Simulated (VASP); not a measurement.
# Au (Fm-3m) in VASP: relaxation of cell and atoms with PBEsol

Aim: the relaxation of cell and atoms of Au with PBEsol.

Everything below comes from runs of VASP 6.6.1. Logs are shortened: lines on timing, memory, paths and dates and some standing lists are left out, and cuts for length are marked.

### 1 The cell of the first run

It takes space group Fm-3m (No. 225, cubic). The conventional cell has a = 4.084 Å, b = 4.084 Å, c = 4.084 Å, α = 90.00°, β = 90.00°, γ = 90.00°. Au (site symmetry m-3m) has 12 Au at 2.89 Å within 3.8 Å.

### 2 Relaxation of cell and atoms, PBEsol

File INCAR:

```
ALGO = Normal
EDIFF = 1E-7
EDIFFG = -0.01
ENCUT = 500
GGA = PS
GGA_COMPAT = F
IBRION = 2
ISIF = 3
ISMEAR = 0
LASPH = T
LCHARG = F
LREAL = F
LWAVE = F
NELM = 120
NELMIN = 4
NSW = 50
PREC = Accurate
SIGMA = 0.05
```

File KPOINTS:

```
k-points
0
Gamma
  6 6 6
```

File POSCAR:

```
Au
1.0
    4.0844666763      0.0000000000      0.0000000000
    0.0000000000      4.0844666763      0.0000000000
    0.0000000000      0.0000000000      4.0844666763
Au
4
Direct
    0.0000000000      0.0000000000      0.0000000000
    0.0000000000      0.5000000000      0.5000000000
    0.5000000000      0.0000000000      0.5000000000
    0.5000000000      0.5000000000      0.0000000000
```

Potentials or basis: VASP PAW PBE potentials, release 64 (Au).

Launch:

```bash
$ cat potpaw_PBE.64/Au/POTCAR > POTCAR
$ mpirun -np 1 vasp_std > vasp.out
```

OUTCAR:

```text
EDIFF = 1E-7
   EDIFFG = -0.01
   ENCUT = 500
   GGA = PS
   IBRION = 2
   ISIF = 3
   ISMEAR = 0
   LASPH = T
   LREAL = F
   NELM = 120
   NELMIN = 4
   NSW = 50
   PREC = Accurate

 ion  position               nearest neighbor table
   1  0.000  0.000  0.000-   2 2.89   3 2.89   4 2.89   2 2.89   3 2.89   2 2.89   4 2.89   2 2.89
                             3 2.89   4 2.89   3 2.89   4 2.89
   2  0.000  0.500  0.500-   1 2.89   3 2.89   4 2.89   1 2.89   4 2.89   1 2.89   3 2.89   1 2.89
                             3 2.89   4 2.89   4 2.89   3 2.89
   3  0.500  0.000  0.500-   1 2.89   2 2.89   4 2.89   1 2.89   4 2.89   2 2.89   4 2.89   4 2.89
                             1 2.89   2 2.89   1 2.89   2 2.89
   4  0.500  0.500  0.000-   1 2.89   2 2.89   3 2.89   2 2.89   3 2.89   1 2.89   3 2.89   3 2.89
                             1 2.89   2 2.89   2 2.89   1 2.89

  LATTYP: Found a simple cubic cell.
 ALAT       =     4.0844666763

  Lattice vectors:

 A1 = (   4.0844666763,   0.0000000000,   0.0000000000)
 A2 = (   0.0000000000,   4.0844666763,   0.0000000000)
 A3 = (   0.0000000000,   0.0000000000,   4.0844666763)

Analysis of symmetry for initial positions (statically):
=====================================================================
 Subroutine PRICEL returns following result:

  LATTYP: Found a face centered cubic cell.
 ALAT       =     4.0844666763

  Lattice vectors:

 A1 = (   2.0422333381,  -2.0422333381,   0.0000000000)
 A2 = (   2.0422333381,   0.0000000000,   2.0422333381)
 A3 = (   0.0000000000,  -2.0422333381,   2.0422333382)

   4 primitive cells build up your supercell.

 Routine SETGRP: Setting up the symmetry group for a
 simple cubic supercell.

 Subroutine GETGRP returns: Found 48 space group operations
 (whereof 48 operations were pure point group operations)
 out of a pool of 48 trial point group operations.

The static configuration has the point symmetry O_h .

Analysis of symmetry for dynamics (positions and initial velocities):
=====================================================================
 Subroutine PRICEL returns following result:

  LATTYP: Found a face centered cubic cell.
 ALAT       =     4.0844666763

  Lattice vectors:

 A1 = (   2.0422333381,  -2.0422333381,   0.0000000000)
 A2 = (   2.0422333381,   0.0000000000,   2.0422333381)
 A3 = (   0.0000000000,  -2.0422333381,   2.0422333382)

   4 primitive cells build up your supercell.

 Routine SETGRP: Setting up the symmetry group for a
 simple cubic supercell.

 Subroutine GETGRP returns: Found 48 space group operations
 (whereof 48 operations were pure point group operations)
 out of a pool of 48 trial point group operations.

The dynamic configuration has the point symmetry O_h .

 Subroutine INISYM returns: Found 48 space group operations
 (whereof 48 operations are pure point group operations),
 and found     4 'primitive' translations

----------------------------------------------------------------------------------------

                                     Primitive cell

  volume of cell :      17.0352

  direct lattice vectors                    reciprocal lattice vectors
     2.042233338 -2.042233338  0.000000000     0.244830006 -0.244830006 -0.244830006
     2.042233338  0.000000000  2.042233338     0.244830006  0.244830006  0.244830006
     0.000000000 -2.042233338  2.042233338    -0.244830006 -0.244830006  0.244830006

  length of vectors
     2.888154084  2.888154084  2.888154084     0.424058009  0.424058009  0.424058009

  position of ions in fractional coordinates (direct lattice)
     0.000000000  0.000000000  0.000000000

  ion indices of the primitive-cell ions
   primitive index   ion index
                 1           1

----------------------------------------------------------------------------------------

 KPOINTS: k-points

Automatic generation of k-mesh.
 Grid dimensions read from file:
 generate k-points for:    6    6    6

 Generating k-lattice:

  Cartesian coordinates                     Fractional coordinates (reciprocal lattice)
     0.040805001  0.000000000  0.000000000     0.166666667  0.000000000  0.000000000
     0.000000000  0.040805001  0.000000000     0.000000000  0.166666667  0.000000000
     0.000000000  0.000000000  0.040805001     0.000000000  0.000000000  0.166666667

  Length of vectors
     0.040805001  0.040805001  0.040805001

  Shift w.r.t. Gamma in fractional coordinates (k-lattice)
     0.000000000  0.000000000  0.000000000

 Subroutine IBZKPT returns following result:
 ===========================================

 Found     20 irreducible k-points:

 Following reciprocal coordinates:
            Coordinates               Weight
  0.000000  0.000000  0.000000      1.000000
  0.166667  0.000000  0.000000      6.000000
  0.333333  0.000000  0.000000      6.000000
  0.500000  0.000000  0.000000      3.000000
  0.166667  0.166667  0.000000     12.000000
  0.333333  0.166667  0.000000     24.000000
[... 12 lines left out ...]
  0.500000  0.500000  0.333333      6.000000
  0.500000  0.500000  0.500000      1.000000
   k-points           NKPTS =     20   k-points in BZ     NKDIM =     20   number of bands    NBANDS=     26
   number of dos      NEDOS =    301   number of ions     NIONS =      4
   total plane-waves  NPLWV =  27000
   dimension x,y,z NGX =    30 NGY =   30 NGZ =   30
   dimension x,y,z NGXF=    60 NGYF=   60 NGZF=   60
   ions per type =               4
   NGX,Y,Z   is equivalent  to a cutoff of  12.21, 12.21, 12.21 a.u.
   NGXF,Y,Z  is equivalent  to a cutoff of  24.42, 24.42, 24.42 a.u.
 SYSTEM =  unknown system
   PREC   = accura    normal or accurate (medium, high low for compatibility)
   ISTART =      0    job   : 0-new  1-cont  2-samecut
   ICHARG =      2    charge: 1-file 2-atom 10-const
   ISPIN  =      1    spin polarized calculation?
   LNONCOLLINEAR =      F non collinear calculations
   LSORBIT =      F    spin-orbit coupling
   LASPH  =      T    aspherical Exc in radial PAW
   ENCUT  =  500.0 eV  36.75 Ry    6.06 a.u.   7.45  7.45  7.45*2*pi/ulx,y,z
   NELM   =    120;   NELMIN=  4; NELMDL= -5     # of ELM steps
   EDIFF  = 0.1E-06   stopping-criterion for ELM
   LREAL  =      F    real-space projection
   EDIFFG = -.1E-01   stopping-criterion for IOM
   NSW    =     50    number of steps for IOM
   IBRION =      2    ionic relax: 0-MD 1-quasi-New 2-CG
   NFREE  =      1    steps in history (QN), initial steepest desc. (CG)
   ISIF   =      3    stress and relaxation
   ISYM   =      2    0-nonsym 1-usesym 2-fastsym
   POTIM  = 0.5000    time-step for ionic-motion
   TEBEG  =    0.0;   TEEND  =   0.0 temperature during run
   PSTRESS=    0.0 pullay stress
   NELECT =      44.0000    total number of electrons
   NUPDOWN=      -1.0000    fix difference up-down
   EMIN   =  10.00;   EMAX   =-10.00  energy-range for DOS
   EFERMI =   0.00;   METHOD = LEGACY
   ISMEAR =     0;   SIGMA  =   0.05  broadening in eV -4-tet -1-fermi 0-gaus
   EFERMI_NEDOS =   21; number of points for ismear=-14 and -15
   IALGO  =     38    algorithm
   IMIX   =      4    mixing-type and parameters
     AMIX     =   0.40;   BMIX     =  1.00
     AMIX_MAG =   1.60;   BMIX_MAG =  1.00
  volume/ion in A,a.u.               =      17.04       114.96
  Fermi-wavevector in a.u.,A,eV,Ry     =   1.415002  2.673966 27.241999  2.002230
  Thomas-Fermi vector in A             =   2.536486
   LORBIT       =      0    0 simple, 1 ext, 2 COOP (PROOUT), +10 PAW based schemes
   GGA     = PS    functional components
   LHFCALC =     F    Hartree Fock is set to
   AEXX    =    0.0000 exact exchange contribution
   IVDW    =     0    specifies the selected vdW correction
   LEPSILON=     F    determine dielectric tensor
   LRPA    =     F    only Hartree local field effects (RPA)
 conjugate gradient relaxation of ions
 non-spin polarized calculation
 Gauss-broadening in eV      SIGMA  =   0.05
  energy-cutoff  :      500.00
  volume of cell :       68.14
 maximum number of plane-waves:      1755
 NGX is ok and might be reduce to    30

--------------------------------------- Ionic step        1  -------------------------------------------

 number of electron      43.9999981 magnetization

 Free energy of the ion-electron system (eV)
  ---------------------------------------------------
  ext. energy  EPLUGINS =         0.00000000
  ---------------------------------------------------
  free energy    TOTEN  =       -15.67205405 eV

  energy without entropy =      -15.66782339  energy(sigma->0) =      -15.66993872

------------------------ aborting loop because EDIFF is reached ----------------------------------------

  FORCE on cell =-STRESS in cart. coord.  units (eV):
  Direction    XX          YY          ZZ          XY          YZ          ZX
  --------------------------------------------------------------------------------------
  -------------------------------------------------------------------------------------
  Total       -0.1194295     -0.1194295     -0.1194295      0.0000000      0.0000000     -0.0000000
  in kB       -2.8081236     -2.8081236     -2.8081236      0.0000000      0.0000000     -0.0000000
  external PRESSURE =      -2.8081236 kB  Pullay stress =       0.0000000 kB

 VOLUME and BASIS-vectors are now :
 -----------------------------------------------------------------------------
  energy-cutoff  :      500.00
  volume of cell :       68.14
      direct lattice vectors                 reciprocal lattice vectors
     4.084466676  0.000000000  0.000000000     0.244830006  0.000000000  0.000000000
     0.000000000  4.084466676  0.000000000     0.000000000  0.244830006  0.000000000
     0.000000000  0.000000000  4.084466676     0.000000000  0.000000000  0.244830006
[... 39 lines left out ...]
 POSITION                                       TOTAL-FORCE (eV/Angst)
 -----------------------------------------------------------------------------------
      4.07858      0.00000      4.07858        -0.000000     -0.000000      0.000000
      4.07858      2.03929      2.03929        -0.000000     -0.000000      0.000000
      2.03929      4.07858      2.03929        -0.000000      0.000000     -0.000000
      2.03929      2.03929      4.07858         0.000000      0.000000     -0.000000
 -----------------------------------------------------------------------------------
    total drift:                                0.000000      0.000000      0.000000

  FREE ENERGIE OF THE ION-ELECTRON SYSTEM (eV)
  ---------------------------------------------------
  free  energy   TOTEN  =       -15.6718771316 eV

  energy  without entropy=      -15.6676463672  energy(sigma->0) =      -15.66976175

--------------------------------------- Ionic step        3  -------------------------------------------

 number of electron      43.9999982 magnetization

 Free energy of the ion-electron system (eV)
  ---------------------------------------------------
  ext. energy  EPLUGINS =         0.00000000
  ---------------------------------------------------
  free energy    TOTEN  =       -15.67215228 eV

  energy without entropy =      -15.66792158  energy(sigma->0) =      -15.67003693

 E-fermi :   9.3554     XC(G=0): -12.8965

 val. band max:        9.2140083975   @ k =   0.3333   0.3333   0.0000
 cond. band min:       9.3867870730   @ k =   0.3333   0.3333   0.1667
 fundamental gap:      0.1727786755
 Fermi energy:         9.3554237871

 k-point     1 :       0.0000    0.0000    0.0000
  band No.  band energies     occupation
      1      -0.6303      2.00000
      2       2.2219      2.00000
      3       2.2219      2.00000
      4       2.2219      2.00000
      5       2.5451      2.00000
      6       2.5451      2.00000
[... 18 lines left out ...]
     25      15.0724      0.00000
     26      15.0724      0.00000
[... 571 lines left out ...]
 POSITION                                       TOTAL-FORCE (eV/Angst)
 -----------------------------------------------------------------------------------
      0.00000      0.00000     -0.00000         0.000000      0.000000      0.000000
      0.00000      2.04112      2.04112         0.000000     -0.000000      0.000000
      2.04112      0.00000      2.04112         0.000000     -0.000000     -0.000000
      2.04112      2.04112     -0.00000        -0.000000      0.000000      0.000000
 -----------------------------------------------------------------------------------
    total drift:                                0.000000      0.000000     -0.000000

  FREE ENERGIE OF THE ION-ELECTRON SYSTEM (eV)
  ---------------------------------------------------
  free  energy   TOTEN  =       -15.6721522756 eV

  energy  without entropy=      -15.6679215771  energy(sigma->0) =      -15.67003693

 reached required accuracy - stopping structural energy minimisation
```

It took 45 s on 1 thread of Intel Xeon (Emerald Rapids), shared host; peak memory 0.18 GiB.

What came out:

- Free energy: -15.6722 eV
- Relaxed volume: 17.01 Å³/atom
- Relaxed cell: a = 4.082 Å, b = 4.082 Å, c = 4.082 Å, α = 90.00°, β = 90.00°, γ = 90.00°
- Space group after relaxing (to 0.1 Å): Fm-3m (No. 225)
- Energy gained by relaxing: 0.0 meV/atom
- Ionic steps: 3
- Pressure after relaxing: 0.0 GPa
- Band gap on the k mesh: zero (bands 22 and 23 overlap by 2.16 eV)

Final structure:
```yaml
crystal:
  lattice:
    - [4.08225, 0.00000, 0.00000]
    - [0.00000, 4.08225, 0.00000]
    - [0.00000, 0.00000, 4.08225]
  atoms:
    - { symbol: Au, position: [0.00000, 0.00000, 0.00000] }
    - { symbol: Au, position: [0.00000, 0.50000, 0.50000] }
    - { symbol: Au, position: [0.50000, 0.00000, 0.50000] }
    - { symbol: Au, position: [0.50000, 0.50000, 0.00000] }
```

Levels at points of the mesh, in eV from the Fermi level:
```csv
k point,band 19,band 20,band 21,band 22,band 23,band 24,band 25,band 26
"(0.00, 0.00, 0.00)",-1.67,-1.67,-1.67,0.91,0.91,0.91,5.72,5.72
"(0.50, 0.00, 0.00)",-2.64,-2.64,-1.66,-1.66,4.65,4.65,6.22,6.22
"(0.50, 0.50, 0.00)",-3.22,-3.22,-0.32,-0.32,-0.32,-0.32,8.46,8.46
"(0.50, 0.50, 0.50)",-1.99,-1.99,-1.08,-1.08,-1.08,-1.08,3.02,3.02
```

Caveat: the PAW data sets were made with another functional, which shifts forces and pressure a little; spin-orbit coupling is left out, which moves the levels of the heavy elements.

The gap in the log of VASP goes by the Fermi energy; the results here count the filled bands.